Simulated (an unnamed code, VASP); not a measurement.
**H4C in VASP and in the unnamed code**

```
C H
1.0
    12.00000    0.00000    0.00000
     0.00000   12.00000    0.00000
     0.00000    0.00000   12.00000
C H
1 4
Direct
  0.49851 0.49759 0.49601
  0.44309 0.45503 0.43729
  0.55692 0.43732 0.53185
  0.44896 0.53532 0.56273
  0.54507 0.56270 0.45215
```

Alike in both runs: task single point; functional r2SCAN; k mesh 1 × 1 × 1; no spin polarisation.

|  | VASP | unnamed code |
| --- | --- | --- |
| version | VASP 6.6.1 | unnamed code |
| potentials or method | VASP PAW PBE potentials, release 64 (C_h, H_h) | scalar-relativistic, plane waves, PAW |
| plane-wave cutoff (eV) | 1060 | 500 |
| occupations | gaussian, width 0.01 eV | fixed |
| valence electrons in the cell | 8 | 8 |

|  | VASP | unnamed code | unnamed code less VASP |
| --- | --- | --- | --- |
| gap on the k mesh at the Fermi level (eV) | 9.69 | 9.70 | +0.003 |
| rms of the force components (eV/Å) | 0.135 | 0.140 | +0.0047 |

VASP's potentials were made for PBE, not for r2SCAN. Atom by atom the forces differ by 0.005 eV/Å (rms over components).

Cost of the runs:

|  | VASP | unnamed code |
| --- | --- | --- |
| wall time | not given | 87 s |
| run on | 1 core | 8 threads |
| processor | Intel Xeon Platinum 8488C (Sapphire Rapids) | Arm Neoverse V1 |
| launch command | `mpirun -np 1 vasp_gam > vasp.out` | `dft run input.yaml --threads 8 --pin off --max-ram 16384MiB --backend cpu --events-out ev --progress --plain --runs-dir out` |

Each time is that of a single run on a host shared with other jobs, which can slow it. A run may also have computed things that aren't shown. The unnamed code was a development build. These times show the scale of the cost.
